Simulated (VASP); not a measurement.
# AlIn2N3 (Cmc2_1) in VASP: a series of runs, part 3 of 3

VASP 6.6.1.

### Step 5. Relaxation of shape and atoms at fixed volume, PBEsol (12.74 Å³/atom)

This run uses another cell than the first one, of 12.74 Å³/atom.

The input, INCAR:

```
PREC = Accurate
ENCUT = 600
EDIFF = 1E-6
ISMEAR = 0
SIGMA = 0.02
LREAL = F
LASPH = T
NELM = 60
ALGO = Normal
ISIF = 4
LWAVE = F
LCHARG = F
GGA = PS
IBRION = 2
NSW = 50
EDIFFG = -0.01
KPAR = 4
```

The input, KPOINTS:

```
regular mesh
0
Gamma
  6 6 6
```

The input, POSCAR:

```
AlIn2N3
1.0
    4.9924734116     -2.8718679560      0.0000000000
    4.9924734116      2.8718679560      0.0000000000
    0.0000000000      0.0000000000      5.3299707068
Al In N
2 4 6
Direct
    0.3403616035      0.6596383965      0.9892243450
    0.6596383965      0.3403616035      0.4892243450
    0.9877343809      0.3360366996      0.9869959248
    0.6639633004      0.0122656191      0.9869959248
    0.0122656191      0.6639633004      0.4869959248
    0.3360366996      0.9877343809      0.4869959248
    0.9709097124      0.3323758094      0.3852581055
    0.6676241906      0.0290902876      0.3852581055
    0.0290902876      0.6676241906      0.8852581055
    0.3323758094      0.9709097124      0.8852581055
    0.3676963834      0.6323036166      0.3382675946
    0.6323036166      0.3676963834      0.8382675946
```

Potentials or basis: VASP PAW PBE potentials, release 64 (Al, In_d, N).

On the command line:

```
$ cat potpaw_PBE.64/Al/POTCAR potpaw_PBE.64/In_d/POTCAR potpaw_PBE.64/N/POTCAR > POTCAR
$ mpirun -np 4 vasp_std > vasp.out
```

OUTCAR:

```text
PREC = Accurate
   ENCUT = 600
   EDIFF = 1E-6
   ISMEAR = 0
   LREAL = F
   LASPH = T
   NELM = 60
   ISIF = 4
   GGA = PS
   IBRION = 2
   NSW = 50
   EDIFFG = -0.01

 ion  position               nearest neighbor table
   1  0.340  0.660  0.989-   9 1.85  10 1.85  12 1.86  11 1.87   3 3.22   4 3.22   2 3.23   2 3.23
                             5 3.25   6 3.25   6 3.27   5 3.27   3 3.37   4 3.37   4 3.38   3 3.38
   2  0.660  0.340  0.489-   7 1.85   8 1.85  11 1.86  12 1.87   6 3.22   5 3.22   1 3.23   1 3.23
                             3 3.25   4 3.25   4 3.27   3 3.27   5 3.37   6 3.37   6 3.38   5 3.38
   3  0.988  0.336  0.987-   9 2.11  10 2.11  12 2.12   7 2.13   1 3.22   4 3.23   2 3.25   2 3.27
                             5 3.31   5 3.31   6 3.33   6 3.33   4 3.37   4 3.37   1 3.37   1 3.38
   4  0.664  0.012  0.987-  10 2.11   9 2.11  12 2.12   8 2.13   1 3.22   3 3.23   2 3.25   2 3.27
                             6 3.31   6 3.31   5 3.33   5 3.33   3 3.37   3 3.37   1 3.37   1 3.38
   5  0.012  0.664  0.487-   7 2.11   8 2.11  11 2.12   9 2.13   2 3.22   6 3.23   1 3.25   1 3.27
                             3 3.31   3 3.31   4 3.33   4 3.33   6 3.37   6 3.37   2 3.37   2 3.38
   6  0.336  0.988  0.487-   8 2.11   7 2.11  11 2.12  10 2.13   2 3.22   5 3.23   1 3.25   1 3.27
                             4 3.31   4 3.31   3 3.33   3 3.33   5 3.37   5 3.37   2 3.37   2 3.38
   7  0.971  0.332  0.385-   2 1.85   5 2.11   6 2.11   3 2.13
   8  0.668  0.029  0.385-   2 1.85   6 2.11   5 2.11   4 2.13
   9  0.029  0.668  0.885-   1 1.85   3 2.11   4 2.11   5 2.13
  10  0.332  0.971  0.885-   1 1.85   4 2.11   3 2.11   6 2.13
  11  0.368  0.632  0.338-   2 1.86   1 1.87   5 2.12   6 2.12
  12  0.632  0.368  0.838-   1 1.86   2 1.87   3 2.12   4 2.12

  LATTYP: Found a base centered orthorhombic cell.
 ALAT       =     5.7437359120
 B/A-ratio  =     1.7384063223
 C/A-ratio  =     0.9279623556

  Lattice vectors:

 A1 = (  -4.9924734116,  -2.8718679560,   0.0000000000)
 A2 = (   4.9924734116,  -2.8718679560,   0.0000000000)
 A3 = (   0.0000000000,   0.0000000000,   5.3299707068)

Analysis of symmetry for initial positions (statically):
=====================================================================
 Subroutine PRICEL returns:
 Original cell was already a primitive cell.

 Routine SETGRP: Setting up the symmetry group for a
 base centered orthorhombic supercell.

 Subroutine GETGRP returns: Found  4 space group operations
 (whereof  2 operations were pure point group operations)
 out of a pool of  8 trial point group operations.

The static configuration has the point symmetry C_1h.
 The point group associated with its full space group is C_2v.

Analysis of symmetry for dynamics (positions and initial velocities):
=====================================================================
 Subroutine PRICEL returns:
 Original cell was already a primitive cell.

 Routine SETGRP: Setting up the symmetry group for a
 base centered orthorhombic supercell.

 Subroutine GETGRP returns: Found  4 space group operations
 (whereof  2 operations were pure point group operations)
 out of a pool of  8 trial point group operations.

The dynamic configuration has the point symmetry C_1h.
 The point group associated with its full space group is C_2v.

 Subroutine INISYM returns: Found  4 space group operations
 (whereof  2 operations are pure point group operations),
 and found     1 'primitive' translations

----------------------------------------------------------------------------------------

                                     Primitive cell
[... 94 lines left out ...]
   number of dos      NEDOS =    301   number of ions     NIONS =     12
   total plane-waves  NPLWV = 110592
   dimension x,y,z NGX =    48 NGY =   48 NGZ =   48
   dimension x,y,z NGXF=    96 NGYF=   96 NGZF=   96
   ions per type =               2   4   6
   NGX,Y,Z   is equivalent  to a cutoff of  13.85, 13.85, 14.97 a.u.
   NGXF,Y,Z  is equivalent  to a cutoff of  27.71, 27.71, 29.94 a.u.
 SYSTEM =  unknown system
   PREC   = accura    normal or accurate (medium, high low for compatibility)
   ISTART =      0    job   : 0-new  1-cont  2-samecut
   ICHARG =      2    charge: 1-file 2-atom 10-const
   ISPIN  =      1    spin polarized calculation?
   LNONCOLLINEAR =      F non collinear calculations
   LSORBIT =      F    spin-orbit coupling
   LASPH  =      T    aspherical Exc in radial PAW
   ENCUT  =  600.0 eV  44.10 Ry    6.64 a.u.  11.50 11.50 10.65*2*pi/ulx,y,z
   NELM   =     60;   NELMIN=  2; NELMDL= -5     # of ELM steps
   EDIFF  = 0.1E-05   stopping-criterion for ELM
   LREAL  =      F    real-space projection
   EDIFFG = -.1E-01   stopping-criterion for IOM
   NSW    =     50    number of steps for IOM
   IBRION =      2    ionic relax: 0-MD 1-quasi-New 2-CG
   NFREE  =      1    steps in history (QN), initial steepest desc. (CG)
   ISIF   =      4    stress and relaxation
   ISYM   =      2    0-nonsym 1-usesym 2-fastsym
   POTIM  = 0.5000    time-step for ionic-motion
   TEBEG  =    0.0;   TEEND  =   0.0 temperature during run
   PSTRESS=    0.0 pullay stress
   NELECT =      88.0000    total number of electrons
   NUPDOWN=      -1.0000    fix difference up-down
   EMIN   =  10.00;   EMAX   =-10.00  energy-range for DOS
   EFERMI =   0.00;   METHOD = LEGACY
   ISMEAR =     0;   SIGMA  =   0.02  broadening in eV -4-tet -1-fermi 0-gaus
   EFERMI_NEDOS =   21; number of points for ismear=-14 and -15
   IALGO  =     38    algorithm
   IMIX   =      4    mixing-type and parameters
     AMIX     =   0.40;   BMIX     =  1.00
     AMIX_MAG =   1.60;   BMIX_MAG =  1.00
  volume/ion in A,a.u.               =      12.74        85.95
  Fermi-wavevector in a.u.,A,eV,Ry     =   1.361938  2.573690 25.237112  1.854875
  Thomas-Fermi vector in A             =   2.488471
   LORBIT       =      0    0 simple, 1 ext, 2 COOP (PROOUT), +10 PAW based schemes
   GGA     = PS    functional components
   LHFCALC =     F    Hartree Fock is set to
   AEXX    =    0.0000 exact exchange contribution
   IVDW    =     0    specifies the selected vdW correction
   LEPSILON=     F    determine dielectric tensor
   LRPA    =     F    only Hartree local field effects (RPA)
 conjugate gradient relaxation of ions
 non-spin polarized calculation
 Gauss-broadening in eV      SIGMA  =   0.02
  energy-cutoff  :      600.00
  volume of cell :      152.84
 maximum number of plane-waves:      5153
 NGX is ok and might be reduce to    48

--------------------------------------- Ionic step        1  -------------------------------------------

 number of electron      87.9999990 magnetization

 Free energy of the ion-electron system (eV)
  ---------------------------------------------------
  ext. energy  EPLUGINS =         0.00000000
  ---------------------------------------------------
  free energy    TOTEN  =       -77.17993862 eV

  energy without entropy =      -77.17993862  energy(sigma->0) =      -77.17993862

------------------------ aborting loop because EDIFF is reached ----------------------------------------

  FORCE on cell =-STRESS in cart. coord.  units (eV):
  Direction    XX          YY          ZZ          XY          YZ          ZX
  --------------------------------------------------------------------------------------
  -------------------------------------------------------------------------------------
  Total       10.7330668     10.6990191     10.5764700      0.0000000      0.0000000      0.0000000
  in kB      112.5121355    112.1552214    110.8705697      0.0000000      0.0000000      0.0000000
  external PRESSURE =     111.8459755 kB  Pullay stress =       0.0000000 kB
[... 309 lines left out ...]
--------------------------------------- Ionic step        8  -------------------------------------------

 number of electron      87.9999992 magnetization

 Free energy of the ion-electron system (eV)
  ---------------------------------------------------
  ext. energy  EPLUGINS =         0.00000000
  ---------------------------------------------------
  free energy    TOTEN  =       -77.18063917 eV

  energy without entropy =      -77.18063917  energy(sigma->0) =      -77.18063917

 E-fermi :   7.2143     XC(G=0): -11.4161

 val. band max:        7.0827280532   @ k =   0.0000   0.0000   0.0000
 cond. band min:       8.2991596836   @ k =   0.0000   0.0000   0.0000
 fundamental gap:      1.2164316304
 Fermi energy:         7.2142602868

 k-point     1 :       0.0000    0.0000    0.0000
  band No.  band energies     occupation
      1      -8.0272      2.00000
      2      -7.7459      2.00000
      3      -7.5257      2.00000
      4      -7.5162      2.00000
      5      -7.3383      2.00000
      6      -7.1499      2.00000
[... 1309 lines left out ...]
     51      13.5060      0.00000
     52      13.8035      0.00000

 [... further k-points ...]
[... 5 lines left out ...]
  --------------------------------------------------------------------------------------
  -------------------------------------------------------------------------------------
  Total       10.6219183     10.6409981     10.6499823      0.0000000      0.0000000      0.0000000
  in kB      111.3469925    111.5470015    111.6411808      0.0000000      0.0000000      0.0000000
  external PRESSURE =     111.5117249 kB  Pullay stress =       0.0000000 kB
[... 27 lines left out ...]
  FREE ENERGIE OF THE ION-ELECTRON SYSTEM (eV)
  ---------------------------------------------------
  free  energy   TOTEN  =       -77.1806391671 eV

  energy  without entropy=      -77.1806391671  energy(sigma->0) =      -77.18063917

 reached required accuracy - stopping structural energy minimisation
```

Run time: 14 min. Hardware: 4 MPI ranks of Oxide Virtual Turin-like, shared host; peak memory 0.59 GiB.

What came out:

```yaml
Free_energy: -77.1806 eV
Energy_gained_by_relaxing: 0.1 meV/atom
Ionic_steps: 8
Pressure_after_relaxing: 11.2 GPa
Largest_force_after_relaxing: 0.006 eV/Å
Band_gap_on_the_k_mesh: 1.22 eV
```

Forces in eV/Å, atoms in the order of the input:
```
Al   0.000  0.001  0.002
Al   0.000 -0.001  0.002
In   0.003  0.005  0.001
In  -0.003  0.005  0.001
In  -0.003 -0.005  0.001
In   0.003 -0.005  0.001
N   -0.003 -0.002 -0.002
N    0.003 -0.002 -0.002
N    0.003  0.002 -0.002
N   -0.003  0.002 -0.002
N    0.000 -0.005 -0.001
N    0.000  0.005 -0.001
```

Step by step:
```tsv
step	energy change (eV)	largest force (eV/Å)	pressure (GPa)	volume (Å³)
1	0.0000	0.0566	11.18	152.84
2	-0.0005	0.0223	11.17	152.84
3	-0.0005	0.0289	11.17	152.84
4	-0.0006	0.0198	11.16	152.84
5	-0.0006	0.0168	11.16	152.84
6	-0.0007	0.0117	11.16	152.84
7	-0.0007	0.0103	11.15	152.84
8	-0.0007	0.0063	11.15	152.84
```

Final structure:
```xyz
12
Lattice="4.9966 -2.8728 0.0000 4.9966 2.8728 0.0000 0.0000 0.0000 5.3239" Properties=species:S:1:pos:R:3 pbc="T T T"
Al    4.9966    0.9183    5.2660
Al    4.9966   -0.9183    2.6040
In    6.6126   -1.8696    5.2525
In    3.3806   -1.8696    5.2525
In    3.3806    1.8696    2.5906
In    6.6126    1.8696    2.5906
N     6.5117   -1.8351    2.0546
N     3.4815   -1.8351    2.0546
N     3.4815    1.8351    4.7166
N     6.5117    1.8351    4.7166
N     4.9966    0.7566    1.7987
N     4.9966   -0.7566    4.4607
```

Caveat: the PAW data sets were made with another functional, which shifts forces and pressure a little; spin-orbit coupling is left out, which moves the levels of the heavy elements.

### Step 6. Summary

```csv
task,cell,cutoff (eV),gap on the mesh (eV),pressure (GPa),largest force (eV/Å)
single point,"a = 5.877, b = 5.877, c = 5.445 Å, angles 90.0, 90.0, 59.8°, 12 atoms, atomic positions A",520,0.95,0.1,0.03
single point,"a = 5.700, b = 5.700, c = 5.282 Å, angles 90.0, 90.0, 59.8°, 12 atoms, atomic positions B",520,1.32,17.6,0.02
single point,"a = 5.987, b = 5.987, c = 5.559 Å, angles 90.0, 90.0, 59.9°, 12 atoms, atomic positions C",520,0.71,-7.9,0.03
relaxation of shape and atoms at fixed volume,"relaxed from a = 5.760, b = 5.760, c = 5.330 Å, angles 90.0, 90.0, 59.8°, 12 atoms, atomic positions D",600,1.22,11.2,0.01
```

Alike in all rows: level PBEsol; potentials or basis VASP PAW PBE potentials, release 64 (Al, In_d, N); no spin polarisation; k mesh 6 × 6 × 6; smearing gaussian 0.02 eV.

Caveats: the PAW data sets were made with another functional, which shifts forces and pressure a little; spin-orbit coupling is left out, which moves the levels of the heavy elements; the cell stands under pressure (at least some runs); the cell stands under tension (at least some runs); semilocal functionals underestimate gaps, and a narrow one can read as zero (at least some runs).

Total energies depend on the potentials used, so only differences within one code and one set of settings carry meaning.
